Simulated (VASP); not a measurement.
# Si33C32 (a cell with a defect) in VASP: single point with PBEsol

Aim: the single point of Si33C32 (a cell with a defect) with PBEsol.

Everything below comes from runs of VASP 6.6.1. Logs are shortened: lines on timing, memory, paths and dates and some standing lists are left out, and cuts for length are marked.

## Step 1: The cell of the first run

The cell holds a defect, 65 atoms: a = 8.714 Å, b = 8.714 Å, c = 8.714 Å, α = 90.00°, β = 90.00°, γ = 90.00°.

## Step 2: Single point, PBEsol

Contents of INCAR:

```
SYSTEM = Si33C32
PREC = Accurate
ENCUT = 520
EDIFF = 1E-6
ISMEAR = -1
SIGMA = 0.05
LREAL = Auto
LASPH = .TRUE.
NELM = 120
ALGO = Normal
ISIF = 2
LWAVE = .FALSE.
LCHARG = .FALSE.
GGA = PS
NBANDS = 168
ISYM = 0
GGA_COMPAT = .FALSE.
```

Contents of KPOINTS:

```
Automatic mesh
0
Gamma
  1 1 1
  0.25 0.25 0.25
```

Contents of POSCAR:

```
Si33C32
1.0
    8.7137060000      0.0000000000      0.0000000000
    0.0000000000      8.7137060000      0.0000000000
    0.0000000000      0.0000000000      8.7137060000
Si C
33 32
Direct
    0.0000700000      0.0000270000      0.0014950000
    0.0000450000      0.0000120000      0.5006080000
    0.0005020000      0.5001440000      0.0017410000
    0.9998680000      0.5001520000      0.5010500000
    0.5001860000      0.0004690000      0.0017450000
    0.5002080000      0.9998360000      0.5010480000
    0.5003280000      0.5002830000      0.9964780000
    0.4129360000      0.4129030000      0.4502440000
    0.2482790000      0.2482380000      0.9985760000
    0.2327940000      0.2327380000      0.5024270000
    0.2515660000      0.7488450000      0.0005890000
    0.2496060000      0.7506820000      0.5033380000
    0.7488870000      0.2515170000      0.0005880000
    0.7507020000      0.2495730000      0.5033380000
    0.7521280000      0.7520930000      0.9985090000
    0.7668110000      0.7667510000      0.5019330000
    0.2495990000      0.9969860000      0.2499800000
    0.2498380000      0.9969470000      0.7538120000
    0.2471030000      0.4927890000      0.2468780000
    0.2466310000      0.4985560000      0.7541760000
    0.7507040000      0.0032160000      0.2497590000
    0.7501410000      0.0027190000      0.7534620000
    0.7535780000      0.5069220000      0.2466920000
    0.7534160000      0.5013620000      0.7543420000
    0.9970210000      0.2495520000      0.2499780000
    0.9969910000      0.2497940000      0.7538130000
    0.0032510000      0.7506690000      0.2497550000
    0.0027600000      0.7501010000      0.7534620000
    0.4928420000      0.2470670000      0.2468860000
    0.4985990000      0.2465860000      0.7541790000
    0.5069900000      0.7535480000      0.2466860000
    0.5014150000      0.7533850000      0.7543440000
    0.5860650000      0.5860650000      0.4515470000
    0.1249470000      0.1249050000      0.1270480000
    0.1181070000      0.1180650000      0.6325890000
    0.1268580000      0.6253380000      0.1260200000
    0.1258930000      0.6244820000      0.6268600000
    0.6253810000      0.1268250000      0.1260230000
    0.6245250000      0.1258570000      0.6268650000
    0.6266540000      0.6266070000      0.1192950000
    0.6427960000      0.6427500000      0.6391340000
    0.3747030000      0.3746590000      0.1186750000
    0.3575160000      0.3574720000      0.6384080000
    0.3761420000      0.8748170000      0.1257660000
    0.3762690000      0.8745040000      0.6270870000
    0.8748570000      0.3760970000      0.1257660000
    0.8745360000      0.3762210000      0.6270880000
    0.8759300000      0.8758950000      0.1269060000
    0.8820060000      0.8819700000      0.6316780000
    0.3726550000      0.1186490000      0.3774220000
    0.3746110000      0.1222160000      0.8778360000
    0.3761150000      0.6257570000      0.3751180000
    0.3756500000      0.6250390000      0.8736900000
    0.8749360000      0.1258310000      0.3770320000
    0.8743160000      0.1261770000      0.8788750000
    0.8821310000      0.6279790000      0.3764540000
    0.8785490000      0.6260440000      0.8777770000
    0.1186840000      0.3726030000      0.3774260000
    0.1222590000      0.3745720000      0.8778320000
    0.1258590000      0.8749070000      0.3770300000
    0.1262230000      0.8742680000      0.8788770000
    0.6257880000      0.3760930000      0.3751280000
    0.6250810000      0.3756020000      0.8736950000
    0.6280300000      0.8821050000      0.3764600000
    0.6260850000      0.8785190000      0.8777820000
```

Potentials or basis: VASP PAW PBE potentials, release 64 (Si, C).

Run with:

```
cat potpaw_PBE.64/Si/POTCAR potpaw_PBE.64/C/POTCAR > POTCAR
mpirun -np 1 vasp_std > vasp.out
```

OUTCAR:

```text
SYSTEM = Si33C32
   PREC = Accurate
   ENCUT = 520
   EDIFF = 1E-6
   ISMEAR = -1
   LREAL = Auto
   LASPH = .TRUE.
   NELM = 120
   ISIF = 2
   GGA = PS
   ISYM = 0

 ion  position               nearest neighbor table
   1  0.000  0.000  0.001-  48 1.88  55 1.88  61 1.88  34 1.89  15 3.06   9 3.06  26 3.07  18 3.07
                            27 3.07  21 3.07  28 3.07  22 3.07  25 3.07  17 3.07  13 3.10  11 3.10
   2  0.000  0.000  0.501-  49 1.85  35 1.85  60 1.88  54 1.88  10 2.87  16 2.87  12 3.07  14 3.07
                            25 3.08  17 3.08  21 3.08  27 3.08  22 3.10  28 3.10  26 3.10  18 3.10
   3  0.001  0.500  0.002-  59 1.87  57 1.87  46 1.88  36 1.89  19 3.03  23 3.03  20 3.04  24 3.05
                            28 3.07  26 3.07  27 3.07  25 3.07   9 3.08  11 3.08  13 3.08  15 3.08
   4  1.000  0.500  0.501-  58 1.86  56 1.86  47 1.89  37 1.89  14 3.08  24 3.08  20 3.08  12 3.08
                            16 3.09  23 3.09  10 3.09  19 3.09  25 3.09  27 3.09  28 3.10  26 3.10
   5  0.500  0.000  0.002-  51 1.87  65 1.87  44 1.88  38 1.89  29 3.03  31 3.03  30 3.04  32 3.05
                            22 3.07  18 3.07  21 3.07  17 3.07   9 3.08  13 3.08  11 3.08  15 3.08
   6  0.500  1.000  0.501-  50 1.86  64 1.86  45 1.89  39 1.89  12 3.08  32 3.08  30 3.08  14 3.08
                            31 3.09  16 3.09  10 3.09  29 3.09  17 3.09  21 3.09  22 3.10  18 3.10
   7  0.500  0.500  0.996-  63 1.87  53 1.87  42 1.88  40 1.89  24 3.05  32 3.05  30 3.06  20 3.06
                            11 3.06  13 3.06  23 3.10  31 3.10  15 3.10  29 3.10  19 3.10   9 3.11
   8  0.413  0.413  0.450-  43 1.78  62 1.99  52 1.99  33 2.13  10 2.27  19 2.39  29 2.39  20 3.11
                            30 3.11
   9  0.248  0.248  0.999-  42 1.88  51 1.88  59 1.88  34 1.89  19 3.04  29 3.04  30 3.05  20 3.05
                            26 3.06  18 3.06   1 3.06   5 3.08   3 3.08  17 3.10  25 3.10   7 3.11
  10  0.233  0.233  0.502-  35 1.81  50 1.91  58 1.91  43 1.94   8 2.27   2 2.87  18 3.01  26 3.01
                            17 3.01  25 3.01   6 3.09   4 3.09
  11  0.252  0.749  0.001-  61 1.87  36 1.88  53 1.89  44 1.89  18 3.05  28 3.06  32 3.06  20 3.06
                             7 3.06  27 3.07  17 3.07   3 3.08   5 3.08  31 3.09  19 3.10   1 3.10
  12  0.250  0.751  0.503-  37 1.88  45 1.88  60 1.88  52 1.91  18 3.06  28 3.06   2 3.07  17 3.08
                             6 3.08  27 3.08   4 3.08  32 3.10  20 3.10
  13  0.749  0.252  0.001-  55 1.87  38 1.88  63 1.89  46 1.89  26 3.05  22 3.06  24 3.06  30 3.06
                             7 3.06  21 3.07  25 3.07   5 3.08   3 3.08  23 3.09  29 3.10   1 3.10
  14  0.751  0.250  0.503-  39 1.88  47 1.88  54 1.88  62 1.91  26 3.06  22 3.06   2 3.07  25 3.08
                             4 3.08  21 3.08   6 3.08  24 3.10  30 3.10
  15  0.752  0.752  0.999-  40 1.87  65 1.88  57 1.88  48 1.89  31 3.04  23 3.04  32 3.05  24 3.05
                            22 3.05  28 3.05   1 3.06   5 3.08   3 3.08  27 3.10  21 3.10   7 3.10
  16  0.767  0.767  0.502-  49 1.81  56 1.92  64 1.92  41 1.94  33 2.27   2 2.87  28 3.01  22 3.01
                            27 3.02  21 3.02   4 3.09   6 3.09
  17  0.250  0.997  0.250-  50 1.87  60 1.88  44 1.88  34 1.89  10 3.01  27 3.04  29 3.04  11 3.07
                             1 3.07   5 3.07  12 3.08   2 3.08  31 3.09   6 3.09   9 3.10  25 3.11
  18  0.250  0.997  0.754-  61 1.87  51 1.88  35 1.88  45 1.89  10 3.01  28 3.04  11 3.05  32 3.05
                             9 3.06  12 3.06   1 3.07   5 3.07  30 3.07   2 3.10   6 3.10  26 3.12
  19  0.247  0.493  0.247-  36 1.88  42 1.88  58 1.91  52 1.96   8 2.39  29 3.03   3 3.03   9 3.04
                            25 3.04   4 3.09  27 3.09  11 3.10   7 3.10
  20  0.247  0.499  0.754-  43 1.86  59 1.87  37 1.88  53 1.89   3 3.04   9 3.05  28 3.05   7 3.06
                            11 3.06  26 3.07   4 3.08  12 3.10  30 3.11   8 3.11  32 3.14
  21  0.751  0.003  0.250-  64 1.86  38 1.87  54 1.88  48 1.89  16 3.02  25 3.04  31 3.04  13 3.07
                             1 3.07   5 3.07  14 3.08   2 3.08   6 3.09  29 3.09  15 3.10  27 3.11
  22  0.750  0.003  0.753-  65 1.87  55 1.88  49 1.89  39 1.89  16 3.01  26 3.04  30 3.05  15 3.05
                            13 3.06  14 3.06   1 3.07  32 3.07   5 3.07   6 3.10   2 3.10  28 3.11
  23  0.754  0.507  0.247-  46 1.88  40 1.88  56 1.91  62 1.95  33 2.41   3 3.03  31 3.04  15 3.04
                            27 3.04   4 3.09  25 3.09  13 3.09   7 3.10
  24  0.753  0.501  0.754-  41 1.86  57 1.88  47 1.88  63 1.88   3 3.05  15 3.05  26 3.05   7 3.05
                            13 3.06  28 3.07   4 3.08  14 3.10  33 3.10  32 3.11  30 3.14
  25  0.997  0.250  0.250-  58 1.87  54 1.88  46 1.88  34 1.89  10 3.01  21 3.04  19 3.04  13 3.07
[... 20 lines left out ...]
  37  0.126  0.624  0.627-  12 1.88  20 1.88  28 1.89   4 1.89
  38  0.625  0.127  0.126-  21 1.87  13 1.88  29 1.88   5 1.89
  39  0.625  0.126  0.627-  14 1.88  30 1.88  22 1.89   6 1.89
[... 10 lines left out ...]
  50  0.373  0.119  0.377-   6 1.86  17 1.87  29 1.91  10 1.91
  51  0.375  0.122  0.878-   5 1.87  30 1.87   9 1.88  18 1.88
  52  0.376  0.626  0.375-  12 1.91  31 1.95  19 1.96  33 1.98   8 1.99
  53  0.376  0.625  0.874-   7 1.87  32 1.88  11 1.89  20 1.89
  54  0.875  0.126  0.377-  25 1.88  21 1.88  14 1.88   2 1.88
  55  0.874  0.126  0.879-  26 1.87  13 1.87  22 1.88   1 1.88
  56  0.882  0.628  0.376-   4 1.86  27 1.86  23 1.91  16 1.92
[... 198 lines left out ...]
   dimension x,y,z NGXF=   140 NGYF=  140 NGZF=  140
   ions per type =              33  32
   NGX,Y,Z   is equivalent  to a cutoff of  13.36, 13.36, 13.36 a.u.
   NGXF,Y,Z  is equivalent  to a cutoff of  26.71, 26.71, 26.71 a.u.
 SYSTEM =  Si33C32
   PREC   = accura    normal or accurate (medium, high low for compatibility)
   ISTART =      0    job   : 0-new  1-cont  2-samecut
   ICHARG =      2    charge: 1-file 2-atom 10-const
   ISPIN  =      1    spin polarized calculation?
   LNONCOLLINEAR =      F non collinear calculations
   LSORBIT =      F    spin-orbit coupling
   LASPH  =      T    aspherical Exc in radial PAW
   ENCUT  =  520.0 eV  38.22 Ry    6.18 a.u.  16.20 16.20 16.20*2*pi/ulx,y,z
   NELM   =    120;   NELMIN=  2; NELMDL= -5     # of ELM steps
   EDIFF  = 0.1E-05   stopping-criterion for ELM
   LREAL  =      T    real-space projection
   EDIFFG = 0.1E-04   stopping-criterion for IOM
   NSW    =      0    number of steps for IOM
   IBRION =     -1    ionic relax: 0-MD 1-quasi-New 2-CG
   NFREE  =      0    steps in history (QN), initial steepest desc. (CG)
   ISIF   =      2    stress and relaxation
   ISYM   =      0    0-nonsym 1-usesym 2-fastsym
   POTIM  = 0.5000    time-step for ionic-motion
   TEBEG  =    0.0;   TEEND  =   0.0 temperature during run
   PSTRESS=    0.0 pullay stress
   NELECT =     260.0000    total number of electrons
   NUPDOWN=      -1.0000    fix difference up-down
   EMIN   =  10.00;   EMAX   =-10.00  energy-range for DOS
   EFERMI =   0.00;   METHOD = LEGACY
   ISMEAR =    -1;   SIGMA  =   0.05  broadening in eV -4-tet -1-fermi 0-gaus
   EFERMI_NEDOS =   21; number of points for ismear=-14 and -15
   IALGO  =     38    algorithm
   IMIX   =      4    mixing-type and parameters
     AMIX     =   0.40;   BMIX     =  1.00
     AMIX_MAG =   1.60;   BMIX_MAG =  1.00
  volume/ion in A,a.u.               =      10.18        68.69
  Fermi-wavevector in a.u.,A,eV,Ry     =   1.199121  2.266010 19.563700  1.437891
  Thomas-Fermi vector in A             =   2.334992
   LORBIT       =      0    0 simple, 1 ext, 2 COOP (PROOUT), +10 PAW based schemes
   GGA     = PS    functional components
   LHFCALC =     F    Hartree Fock is set to
   AEXX    =    0.0000 exact exchange contribution
   IVDW    =     0    specifies the selected vdW correction
   LEPSILON=     F    determine dielectric tensor
   LRPA    =     F    only Hartree local field effects (RPA)
 non-spin polarized calculation
  energy-cutoff  :      520.00
  volume of cell :      661.62
 maximum number of plane-waves:     17779
 NGX is ok and might be reduce to    70

 number of electron     259.9999987 magnetization

 Free energy of the ion-electron system (eV)
  ---------------------------------------------------
  ext. energy  EPLUGINS =         0.00000000
  ---------------------------------------------------
  free energy    TOTEN  =      -506.64872305 eV

  energy without entropy =     -506.64866500  energy(sigma->0) =     -506.64869403

 E-fermi :   9.9648     XC(G=0): -11.5982

 val. band max:        9.4735389299   @ k =  -0.2500  -0.2500   0.2500
 cond. band min:      10.4843596126   @ k =   0.2500   0.2500   0.2500
 fundamental gap:      1.0108206827
 Fermi energy:         9.9647773104

 k-point     1 :       0.2500    0.2500    0.2500
  band No.  band energies     occupation
      1      -7.1867      2.00000
      2      -6.5191      2.00000
      3      -6.1406      2.00000
      4      -6.0953      2.00000
      5      -5.5917      2.00000
      6      -5.3772      2.00000
[... 569 lines left out ...]
    141      12.4866      0.00000
    142      12.5314      0.00000
 [bands above 142 left out]

------------------------ aborting loop because EDIFF is reached ----------------------------------------

  FORCE on cell =-STRESS in cart. coord.  units (eV):
  Direction    XX          YY          ZZ          XY          YZ          ZX
  --------------------------------------------------------------------------------------
  -------------------------------------------------------------------------------------
  Total       22.9360504     22.9326500     17.4052866     15.6841290     -0.9953853     -0.9953924
  in kB       55.5418713     55.5336370     42.1485902     37.9806400     -2.4104220     -2.4104394
  external PRESSURE =      51.0746995 kB  Pullay stress =       0.0000000 kB

 VOLUME and BASIS-vectors are now :
 -----------------------------------------------------------------------------
  energy-cutoff  :      520.00
  volume of cell :      661.62
      direct lattice vectors                 reciprocal lattice vectors
     8.713706000  0.000000000  0.000000000     0.114761733  0.000000000  0.000000000
     0.000000000  8.713706000  0.000000000     0.000000000  0.114761733  0.000000000
     0.000000000  0.000000000  8.713706000     0.000000000  0.000000000  0.114761733

 POSITION                                       TOTAL-FORCE (eV/Angst)
 -----------------------------------------------------------------------------------
      0.00061      0.00024      0.01303         0.060389      0.060052      0.055830
      0.00039      0.00010      4.36215         0.034091      0.034881      0.098493
      0.00437      4.35811      0.01517         0.034945      0.094468      0.043251
      8.71256      4.35818      4.36600         0.047579      0.049099      0.063976
      4.35847      0.00409      0.01521         0.093661      0.034757      0.043281
      4.35867      8.71228      4.36598         0.046795      0.047279      0.064776
[... 57 lines left out ...]
      5.47247      7.68640      3.28036         0.061792     -0.096641      0.003413
      5.45552      7.65516      7.64873        -0.043643     -0.056203     -0.019160
 -----------------------------------------------------------------------------------
    total drift:                                0.000899      0.001793     -0.009613

  FREE ENERGIE OF THE ION-ELECTRON SYSTEM (eV)
  ---------------------------------------------------
  free  energy   TOTEN  =      -506.6487230531 eV

  energy  without entropy=     -506.6486650009  energy(sigma->0) =     -506.64869403
```

Run time: 26 min. Hardware: 1 thread of Oxide Virtual Turin-like, shared host; peak memory 0.77 GiB.

Results:

```yaml
Free_energy: -506.6487 eV
Pressure: 5.1 GPa
Largest_force: 0.268 eV/Å
Band_gap_on_the_k_mesh: 1.01 eV
```

Forces in eV/Å, atoms in the order of the input:
```
Si   0.060  0.060  0.056
Si   0.034  0.035  0.098
Si   0.035  0.094  0.043
Si   0.048  0.049  0.064
Si   0.094  0.035  0.043
Si   0.047  0.047  0.065
Si   0.065  0.066  0.058
Si   0.179  0.180  0.086
Si   0.036  0.035  0.047
Si  -0.064 -0.062  0.049
Si   0.066  0.065  0.042
Si   0.035  0.031  0.015
Si   0.067  0.067  0.042
Si   0.033  0.036  0.015
Si   0.045  0.043  0.050
Si   0.057  0.059 -0.025
Si   0.019  0.056  0.089
Si   0.058  0.065  0.039
Si  -0.015  0.149  0.009
Si   0.035  0.086  0.025
Si   0.095  0.060  0.107
Si   0.078  0.059  0.051
Si   0.053  0.033  0.035
Si   0.069  0.040  0.054
Si   0.056  0.019  0.090
Si   0.065  0.058  0.039
Si   0.060  0.093  0.108
Si   0.058  0.077  0.050
Si   0.148 -0.015  0.008
Si   0.085  0.036  0.026
Si   0.030  0.052  0.035
Si   0.039  0.067  0.054
Si  -0.043 -0.045  0.085
C   -0.036 -0.035 -0.049
C   -0.060 -0.061 -0.060
C   -0.034 -0.171 -0.068
C   -0.017 -0.061 -0.021
C   -0.172 -0.035 -0.069
C   -0.062 -0.017 -0.022
C   -0.095 -0.095 -0.079
C   -0.023 -0.021 -0.114
C   -0.084 -0.084 -0.023
C    0.010  0.011 -0.044
C   -0.052 -0.119 -0.073
C   -0.049 -0.023 -0.041
C   -0.119 -0.054 -0.074
C   -0.022 -0.048 -0.041
C   -0.046 -0.046 -0.047
C    0.012  0.011  0.024
C   -0.157  0.003 -0.129
C   -0.069 -0.028 -0.050
C   -0.062 -0.132 -0.033
C   -0.036 -0.070 -0.053
C   -0.081 -0.008 -0.104
C   -0.063 -0.047 -0.040
C   -0.094  0.061  0.002
C   -0.055 -0.044 -0.019
C    0.004 -0.156 -0.130
C   -0.028 -0.069 -0.050
C   -0.007 -0.081 -0.105
C   -0.047 -0.063 -0.040
C   -0.133 -0.062 -0.034
C   -0.070 -0.036 -0.053
C    0.062 -0.097  0.003
C   -0.044 -0.056 -0.019
```

Caveat: the PAW data sets were made with another functional, which shifts forces and pressure a little.
